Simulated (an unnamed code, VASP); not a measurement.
**AlAu2: VASP beside the unnamed code**

```
CELL_PARAMETERS angstrom
-1.61047 1.61047 4.55666
1.61047 -1.61047 4.55666
1.61047 1.61047 -4.55666
ATOMIC_POSITIONS crystal
Al 0.00000 0.00000 0.00000
Au 0.64549 0.64549 0.00000
Au 0.35451 0.35451 0.00000
```

Alike in both runs: task single point; functional LDA; k mesh 16 × 16 × 16; occupations gaussian, width 0.15 eV; no spin polarisation.

|  | VASP | unnamed code |
| --- | --- | --- |
| version | VASP 6.6.1 | unnamed code |
| potentials or method | VASP PAW LDA potentials, release 64 (Al, Au) | scalar-relativistic, plane waves, PAW |
| plane-wave cutoff (eV) | 520 | 420 |
| valence electrons in the cell | 25 | 41 |

The unnamed code gave:

```
gap on the k mesh at the Fermi level (eV)                     : none
pressure (GPa)                                                : 1.5
traceless stress, the component that is largest in VASP (GPa) : 0.23
rms of the force components (eV/Å)                            : 0.630
```

What did VASP give for the same quantities?

gap on the k mesh at the Fermi level (eV): none; pressure (GPa): 1.9; traceless stress, the component that is largest in VASP (GPa): 0.31; rms of the force components (eV/Å): 0.644.

LDA's correlation is that of Perdew and Zunger in VASP and of Perdew and Wang (1992) in the unnamed code. Atom by atom the forces differ by 0.014 eV/Å (rms over components). A gap of «none» marks a metal or a gap that the smearing closes. VASP's potentials hold 25 valence electrons a cell and the unnamed code's 41, so a difference there can come from the potentials and not from the codes.

Neither program's run includes spin-orbit coupling.

How long it took:

- unnamed code: 9 s of wall time on 2 threads of an Arm Neoverse V1, started by `dft run input.yaml --threads 2 --pin off --max-ram 4096MiB --backend cpu --events-out ev --progress --plain --runs-dir out`.

Each time is that of a single run on a shared host, so it is rough. A run may also have computed things that aren't shown. The unnamed code was a development build.
